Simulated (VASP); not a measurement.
NaLaS2:

```
Na La S
1.0
     4.20197    0.00000    0.00000
     0.00000    4.20197    0.00000
     0.00000    0.00000    5.65561
Na La S
1 1 2
Cartesian
  0.0000 0.0000 0.0000
  2.1010 2.1010 2.8278
  0.0000 0.0000 2.8278
  2.1010 2.1010 0.0000
```

Base run:

```yaml
Program: VASP 6.6.1
Functional: r2SCAN
Potentials_or_basis: VASP PAW PBE potentials, release 64 (Na_pv, La, S)
Cutoff: 550 eV
k_mesh: 5 × 5 × 4
Occupations: gaussian, width 0.01 eV
Spin: no spin polarisation
```

Its results: band gap on the k mesh 1.15 eV (least direct gap 1.18 eV); pressure -0.4 GPa.

Task: The run is repeated on the same cell with these changes: k mesh from 5 × 5 × 4 to 3 × 3 × 2. What comes out?

Result: Band gap on the k mesh 1.10 eV (least direct gap 1.12 eV); pressure 0.1 GPa.

Caveats: some runs use coarse meshes; the PAW data sets were made with another functional, which shifts forces and pressure a little; spin-orbit coupling is left out, which moves the levels of the heavy elements.

A k mesh can miss the band edges.

Cost: of two timed runs behind this (r2SCAN single point; inputs of 4 atoms), the shorter took 2.8 min of wall time and the longer 2.9 min, on one MPI rank of Intel Xeon 8481C. Launch command: `mpirun -np 1 vasp_std > vasp.out`. The hosts were shared with other jobs.
